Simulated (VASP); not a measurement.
Here is a VASP 6.6.1 calculation.

File INCAR:

```
PREC = Accurate ; ENCUT = 520
EDIFF = 1E-6 ; ISMEAR = -1
SIGMA = 0.1 ; LREAL = Auto
LASPH = True ; NELM = 80
ALGO = Normal ; ISIF = 2
LWAVE = False ; LCHARG = False
GGA = PE ; NBANDS = 96
```

Contents of KPOINTS:

```
regular mesh
0
Gamma
  3 3 2
```

File POSCAR:

```
Sc
1.0
    6.6828700000      0.0000005800      0.0000000000
   -3.3414355000      5.7875357100      0.0000000000
    0.0000000000      0.0000000000     10.6954300000
Sc
15
Direct
    0.1544684860      0.3181251923      0.1273653327
    0.1544737249      0.3181296847      0.6216996418
    0.3353746532      0.1642989094      0.8745297758
    0.1813283753      0.8269047717      0.1150815816
    0.3634889612      0.6377847108      0.3745290278
    0.1813282008      0.8268999337      0.6339781570
    0.3363770546      0.6570068844      0.8745257554
    0.6707865248      0.3518197922      0.1199357109
    0.7866477745      0.1882636408      0.3745314588
    0.6707857643      0.3518173732      0.6291332840
    0.8324008603      0.1714552734      0.8745308978
    0.6754918057      0.8420769827      0.1255450225
    0.9376260685      0.7930702610      0.3745254749
    0.6754941090      0.8420800929      0.6235138746
    0.8421311489      0.6708799230      0.8745262229
```

Potentials or basis: VASP PAW PBE potentials, release 64 (Sc_sv).

Launch:

```bash
$ cat potpaw_PBE.64/Sc_sv/POTCAR > POTCAR
$ mpirun -np 1 vasp_std > vasp.out
```

**Question.** Estimate the largest force.

**Answer.** 0.135 eV/Å.

**Question.** Estimate the band gap on the k mesh.

**Answer.** Zero (an odd number of electrons rules out a gap without spin polarisation).

**Question.** What does it give for the pressure?

**Answer.** -3.2 GPa.

Stress tensor (GPa, compression positive):
```
-3.05  0.02  0.00
 0.02 -3.34  0.00
 0.00  0.00 -3.06
```

Caveat: the k points lie up to 0.36 Å⁻¹ apart, too coarse for converged energies and pressures of a metal.

Time and hardware: the PBE single point behind this (15 atoms in its input) needed 20 min of wall time on one MPI rank of Intel Xeon 8259CL. The host was shared with other jobs, which can slow a run.
